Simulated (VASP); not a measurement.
# BeS in VASP: a series of runs, part 2 of 2

VASP 6.6.1. The steps go on from the part before.

## 3. Single point, r2SCAN (uniaxial z strain -1.0%)

Contents of POSCAR:

```
BeS
1.0
    0.0000000000      2.4343062282      2.4099631659
    2.4343062282      0.0000000000      2.4099631659
    2.4343062282      2.4343062282      0.0000000000
Be S
1 1
Direct
    0.0000000000      0.0000000000      0.0000000000
    0.2500000000      0.2500000000      0.2500000000
```

Contents of INCAR.step1:

```
SYSTEM = BeS
  PREC = Accurate
  ENCUT = 520
  ISMEAR = 0
  SIGMA = 0.01
  LREAL = .FALSE.
  LASPH = .TRUE.
  NELM = 100
  NBANDS = 11
  GGA = PE
  ALGO = Normal
  EDIFF = 1E-4
  LWAVE = .TRUE.
  LCHARG = .FALSE.
```

Contents of INCAR.step2:

```
SYSTEM = BeS
  PREC = Accurate
  ENCUT = 520
  EDIFF = 1E-6
  ISMEAR = 0
  SIGMA = 0.01
  LREAL = .FALSE.
  LASPH = .TRUE.
  NELM = 100
  ALGO = Normal
  ISIF = 2
  LWAVE = .FALSE.
  LCHARG = .FALSE.
  METAGGA = R2SCAN
  LMIXTAU = .TRUE.
  NBANDS = 11
  ISTART = 1
```

Contents of KPOINTS:

```
Automatic mesh
0
G
  10 10 10
  0 0 0
```

Potentials or basis: VASP PAW PBE potentials, release 64 (Be, S).

Started as:

```
> cat potpaw_PBE.64/Be/POTCAR potpaw_PBE.64/S/POTCAR > POTCAR
> cp INCAR.step1 INCAR
> mpirun -np 1 vasp_std > vasp.out
> cp INCAR.step2 INCAR
> mpirun -np 1 vasp_std > vasp.out
```

OUTCAR:

```text
SYSTEM = BeS
   PREC = Accurate
   ENCUT = 520
   EDIFF = 1E-6
   ISMEAR = 0
   LREAL = .FALSE.
   LASPH = .TRUE.
   NELM = 100
   ISIF = 2
   METAGGA = R2SCAN
   ISTART = 1

 ion  position               nearest neighbor table
   1  0.000  0.000  0.000-   2 2.10   2 2.10   2 2.10   2 2.10
   2  0.250  0.250  0.250-   1 2.10   1 2.10   1 2.10   1 2.10

  LATTYP: Found a body centered tetragonal cell.
 ALAT       =     3.4426288829
 C/A-ratio  =     1.4000714267

  Lattice vectors:

[... 525 lines left out ...]

  FORCE on cell =-STRESS in cart. coord.  units (eV):
  Direction    XX          YY          ZZ          XY          YZ          ZX
  --------------------------------------------------------------------------------------
  -------------------------------------------------------------------------------------
  Total        0.1686235      0.1686235      0.3446268      0.0000000      0.0000000     -0.0000000
  in kB        9.4588404      9.4588404     19.3316439      0.0000000      0.0000000     -0.0000000
  external PRESSURE =      12.7497749 kB  Pullay stress =       0.0000000 kB

 VOLUME and BASIS-vectors are now :
 -----------------------------------------------------------------------------
  energy-cutoff  :      520.00
  volume of cell :       28.56
      direct lattice vectors                 reciprocal lattice vectors
     0.000000000  2.434306228  2.409963166    -0.205397330  0.205397330  0.207472051
     2.434306228  0.000000000  2.409963166     0.205397330 -0.205397330  0.207472051
     2.434306228  2.434306228  0.000000000     0.205397330  0.205397330 -0.207472051

 POSITION                                       TOTAL-FORCE (eV/Angst)
 -----------------------------------------------------------------------------------
      0.00000      0.00000      0.00000         0.000000      0.000000      0.000000
      1.21715      1.21715      1.20498        -0.000000     -0.000000     -0.000000
 -----------------------------------------------------------------------------------
    total drift:                                0.000000      0.000000      0.000000

  FREE ENERGIE OF THE ION-ELECTRON SYSTEM (eV)
  ---------------------------------------------------
  free  energy   TOTEN  =       -14.7846253581 eV

  energy  without entropy=      -14.7846253581  energy(sigma->0) =      -14.78462536
```

OUTCAR.step1:

```text
SYSTEM = BeS
   PREC = Accurate
   ENCUT = 520
   ISMEAR = 0
   LREAL = .FALSE.
   LASPH = .TRUE.
[... 559 lines left out ...]
      0.00000      0.00000      0.00000         0.000000      0.000000      0.000000
      1.21715      1.21715      1.20498        -0.000000     -0.000000     -0.000000
 -----------------------------------------------------------------------------------
    total drift:                               -0.000000     -0.000000     -0.000000

  FREE ENERGIE OF THE ION-ELECTRON SYSTEM (eV)
  ---------------------------------------------------
  free  energy   TOTEN  =       -10.0109385913 eV

  energy  without entropy=      -10.0109385913  energy(sigma->0) =      -10.01093859
```

OSZICAR.step1:

```text
N       E                     dE             d eps       ncg     rms          rms(c)
DAV:   1     0.196745452839E+02    0.19675E+02   -0.37879E+03  2252   0.620E+02
DAV:   2    -0.901582549393E+01   -0.28690E+02   -0.27666E+02  2961   0.116E+02
DAV:   3    -0.101783551905E+02   -0.11625E+01   -0.11601E+01  2898   0.230E+01
DAV:   4    -0.101850670812E+02   -0.67119E-02   -0.67103E-02  2783   0.205E+00
DAV:   5    -0.101851202068E+02   -0.53126E-04   -0.53125E-04  2916   0.179E-01    0.566E+00
DAV:   6    -0.100502883725E+02    0.13483E+00   -0.11676E-01  2600   0.164E+00    0.385E+00
DAV:   7    -0.100096458361E+02    0.40643E-01   -0.11808E-01  2778   0.180E+00    0.997E-01
DAV:   8    -0.100108484571E+02   -0.12026E-02   -0.65448E-03  2891   0.416E-01    0.145E-01
DAV:   9    -0.100109385913E+02   -0.90134E-04   -0.50125E-04  2765   0.141E-01
   1 F= -.10010939E+02 E0= -.10010939E+02  d E =-.916484E-34
```

Run time: 84 s. Hardware: 1 thread of Intel Xeon 6975P-C (Granite Rapids), shared host; peak memory 0.17 GiB.

What came out:

| Item | Value |
| --- | --- |
| Free energy | -14.7846 eV |
| Pressure | 1.3 GPa |
| Band gap on the k mesh | 3.49 eV (least direct gap 6.22 eV) |

Caveat: the cell differs from its parent crystal (uniaxial z strain -1.0%); the PAW data sets were made with another functional, which shifts forces and pressure a little. A k mesh can miss the band edges.

## 4. Single point, r2SCAN (epitaxial 111 strain +4.0%)

Contents of POSCAR:

```
BeS
1.0
   -0.0876173026      2.4440611748      2.4440611748
    2.4440611748     -0.0876173026      2.4440611748
    2.4440611748      2.4440611748     -0.0876173026
Be S
1 1
Direct
   -0.0014494791     -0.0014494791     -0.0014494791
    0.2514494791      0.2514494791      0.2514494791
```

Contents of INCAR.step1:

```
SYSTEM = BeS
PREC     = Accurate       ! precision mode
ENCUT    = 520            ! plane-wave cutoff, eV
ISMEAR   = 0              ! smearing method
SIGMA    = 0.01           ! smearing width, eV
LREAL    = .FALSE.        ! projectors in reciprocal space
LASPH    = .TRUE.         ! aspherical terms in the spheres
NELM     = 60             ! most SCF steps
NBANDS   = 11             ! bands
GGA      = PE             ! functional
ALGO     = Normal         ! electronic algorithm
EDIFF    = 1E-4           ! SCF threshold, eV
LWAVE    = .TRUE.         ! write WAVECAR
LCHARG   = .FALSE.        ! write CHGCAR
```

Contents of INCAR.step2:

```
SYSTEM = BeS
PREC     = Accurate       ! precision mode
ENCUT    = 520            ! plane-wave cutoff, eV
EDIFF    = 1E-6           ! SCF threshold, eV
ISMEAR   = 0              ! smearing method
SIGMA    = 0.01           ! smearing width, eV
LREAL    = .FALSE.        ! projectors in reciprocal space
LASPH    = .TRUE.         ! aspherical terms in the spheres
NELM     = 60             ! most SCF steps
ALGO     = Normal         ! electronic algorithm
ISIF     = 2              ! what is computed and relaxed
LWAVE    = .FALSE.        ! write WAVECAR
LCHARG   = .FALSE.        ! write CHGCAR
METAGGA  = R2SCAN         ! meta-GGA
LMIXTAU  = .TRUE.       
NBANDS   = 11             ! bands
ISTART   = 1
```

Contents of KPOINTS:

```
regular mesh
0
G
  10 10 10
  0 0 0
```

Started as:

```
> cat potpaw_PBE.64/Be/POTCAR potpaw_PBE.64/S/POTCAR > POTCAR
> cp INCAR.step1 INCAR
> mpirun -np 1 vasp_std > vasp.out
> cp INCAR.step2 INCAR
> mpirun -np 1 vasp_std > vasp.out
```

Run time: 81 s. Hardware: 1 thread of Intel Xeon 6975P-C (Granite Rapids), shared host; peak memory 0.17 GiB.

Results (log left out):

| Property | Result |
| --- | --- |
| Free energy | -14.7275 eV |
| Pressure | -5.2 GPa |
| Largest force | 0.003 eV/Å |
| Band gap on the k mesh | 3.49 eV (least direct gap 5.52 eV) |

Forces in eV/Å, atoms in the order of the input:
```
Be  -0.002 -0.002 -0.002
S    0.002  0.002  0.002
```

Stress tensor (GPa, compression positive):
```
-5.20  2.69  2.69
 2.69 -5.20  2.69
 2.69  2.69 -5.20
```

Levels at points of the mesh, in eV from the valence-band top:
```
           k point  band 1  band 2  band 3  band 4  band 5  band 6  band 7  band 8
(0.00, 0.00, 0.00)  -13.99   -0.29   -0.29    0.00    5.52    5.88    5.88    6.88
(0.50, 0.00, 0.00)  -12.58   -5.68   -1.10   -1.01    5.75    6.84    7.29   11.48
(0.50, 0.50, 0.00)  -12.01   -5.00   -2.85   -2.42    3.49    5.30   12.80   13.08
(0.50, 0.50, 0.50)  -12.31   -5.63   -1.40   -1.40    5.21    6.71    6.71   11.25
```

Caveat: the cell differs from its parent crystal (epitaxial 111 strain +4.0%); the cell stands under tension; the PAW data sets were made with another functional, which shifts forces and pressure a little.

## 5. Summary

| cell | gap on the mesh (eV) | pressure (GPa) |
| --- | --- | --- |
| a = 3.443, b = 3.400, c = 3.400 Å, angles 60.8, 59.6, 59.6°, 2 atoms, atomic positions A | 3.32 | 2.9 |
| a = 3.425, b = 3.425, c = 3.443 Å, angles 59.8, 59.8, 60.3°, 2 atoms, atomic positions A | 3.49 | 1.3 |
| a = 3.458 Å, angles 62.4°, 2 atoms, atomic positions B | 3.49 | -5.2 |

Alike in all rows: task single point; level r2SCAN; potentials or basis VASP PAW PBE potentials, release 64 (Be, S); no spin polarisation; k mesh 10 × 10 × 10; cutoff (eV) 520; smearing gaussian 0.01 eV.

Caveats: the PAW data sets were made with another functional, which shifts forces and pressure a little; the cell stands under tension (at least some runs).

Total energies depend on the potentials used, so only differences within one code and one set of settings carry meaning.
